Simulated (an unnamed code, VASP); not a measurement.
## Si: VASP beside the unnamed code

POSCAR

```
Si
1.0
    2.3059513772     -3.9491876709      0.0000000000
    2.3059513772      3.9491876709      0.0000000000
    0.0000000000      0.0000000000      3.7201312878
Si
4
Direct
    0.1511416932      0.8488583068      0.1364223725
    0.6511416932      0.3488583068      0.3635776275
    0.8488583068      0.1511416932      0.8635776275
    0.3488583068      0.6511416932      0.6364223725
```

Contents of INCAR.step1:

```
SYSTEM = Si
PREC = Accurate
ENCUT = 600
ISMEAR = 0
SIGMA = 0.1
LREAL = .False.
LASPH = .True.
NELM = 100
GGA = PE
ALGO = Normal
EDIFF = 1E-4
LWAVE = .True.
LCHARG = .False.
```

File INCAR.step2:

```
SYSTEM = Si
PREC = Accurate
ENCUT = 600
EDIFF = 1E-6
ISMEAR = 0
SIGMA = 0.1
LREAL = .False.
LASPH = .True.
NELM = 100
ALGO = Normal
ISIF = 3
LWAVE = .False.
LCHARG = .False.
METAGGA = R2SCAN
LMIXTAU = .True.
IBRION = 2
NSW = 90
EDIFFG = -0.04
ISTART = 1
```

Contents of KPOINTS:

```
regular mesh
0
Gamma
  4 4 6
  0 0 0
```

Input for the unnamed code:

```yaml
crystal:
  lattice:
    - [2.3059513772, -3.9491876709, 0.0]
    - [2.3059513772, 3.9491876709, 0.0]
    - [0.0, 0.0, 3.7201312878]
  atoms:
    - { symbol: Si, position: [0.1511416932, 0.8488583068, 0.1364223725] }
    - { symbol: Si, position: [0.6511416932, 0.3488583068, 0.3635776275] }
    - { symbol: Si, position: [0.8488583068, 0.1511416932, 0.8635776275] }
    - { symbol: Si, position: [0.3488583068, 0.6511416932, 0.6364223725] }
basis:
  ecutwfc: 500
kpoints:
  mp_grid: { grid: [4, 4, 6] }
hamiltonian:
  xc: r2scan
scf:
  occupations: { method: gaussian, width: 0.1 }
  lower_state_search: "off"
output:
  forces: true
  stress: true
  eigenvalues: true
relax:
  adjacent_minimum: "off"
  f_tol: 0.04
  max_steps: 70
  cell: { stress_tol: 0.4 }
```

Alike in both runs: task relaxation of cell and atoms; functional r2SCAN; k mesh 4 × 4 × 6; occupations gaussian, width 0.1 eV; no spin polarisation.

|  | VASP | unnamed code |
| --- | --- | --- |
| version | VASP 6.6.1 | unnamed code |
| potentials or method | VASP PAW PBE potentials, release 64 (Si) | scalar-relativistic, plane waves, PAW |
| plane-wave cutoff (eV) | 600 | 500 |
| valence electrons in the cell | 16 | 16 |

The unnamed code gave:

| Quantity | Value |
| --- | --- |
| gap on the k mesh at the Fermi level, each at its own relaxed structure (eV) | none |
| relaxed volume (Å³/atom) | 16.78 |
| relaxed length of the cell vector where the two differ most in proportion (Å) | 4.552 |

**Question.** Which values does VASP return?

**Answer.** gap on the k mesh at the Fermi level, each at its own relaxed structure (eV): none; relaxed volume (Å³/atom): 16.79; relaxed length of the cell vector where the two differ most in proportion (Å): 4.552.

VASP's potentials were made for PBE, not for r2SCAN. A gap of «none» marks a metal or a gap that the smearing closes.

The k mesh is coarse, so the values compare programs but aren't converged.
